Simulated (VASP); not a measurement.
Set up this calculation in VASP 6.6.1, as the native input.

- Task: single point
- Functional: PBE
- Potentials or basis: VASP PAW PBE potentials, release 64 (Cd, S)
- Cutoff: 500 eV
- k mesh: 3 × 3 × 3
- Occupations: gaussian, width 0.2 eV
- Spin: no spin polarisation
- Dipole correction: no
- Further INCAR settings: ALGO = Normal; EDIFF = 1e-06; NBANDS = 55

The structure of Cd7S lies in POSCAR:

```
Cd7S
1.0
    5.9605090950      0.0000000025      0.0000000000
   -2.9802545497      5.1619522946      0.0000000000
    0.0000000000      0.0000000000      5.9046830837
Cd S
7 1
Direct
    0.5002358395      0.0004716789      0.5000000000
    0.9995283211      0.4997641605      0.5000000000
    0.5002358395      0.4997641605      0.5000000000
    0.1646178813      0.8353821187      0.0000000000
    0.6707642374      0.8353821187      0.0000000000
    0.1646178813      0.3292357626      0.0000000000
    0.6666666667      0.3333333333      0.0000000000
    0.0000000000      0.0000000000      0.5000000000
```

The cell was generated, and may not be a known phase.

One way to write it, as run:

INCAR

```
  PREC = Accurate
  ENCUT = 500
  EDIFF = 1E-6
  ISMEAR = 0
  SIGMA = 0.2
  LREAL = F
  LASPH = T
  NELM = 120
  ALGO = Normal
  ISIF = 2
  LWAVE = F
  LCHARG = F
  GGA = PE
  NBANDS = 55
  GGA_COMPAT = F
```

KPOINTS

```
regular mesh
0
Gamma
  3 3 3
```

Potentials or basis: VASP PAW PBE potentials, release 64 (Cd, S).

Run with:

```console
$ cat potpaw_PBE.64/Cd/POTCAR potpaw_PBE.64/S/POTCAR > POTCAR
$ mpirun -np 1 vasp_std > vasp.out
```

Results of the run:

* Pressure: 0.2 GPa
* Largest force: 0.011 eV/Å
* Band gap on the k mesh: zero (bands 45 and 46 overlap by 0.06 eV)

Caveat: the k points lie up to 0.41 Å⁻¹ apart; semilocal functionals underestimate gaps, and a narrow one can read as zero.

Run time: 2 min on 1 thread of Intel Xeon 8481C, on a shared host, peak memory 0.32 GiB.
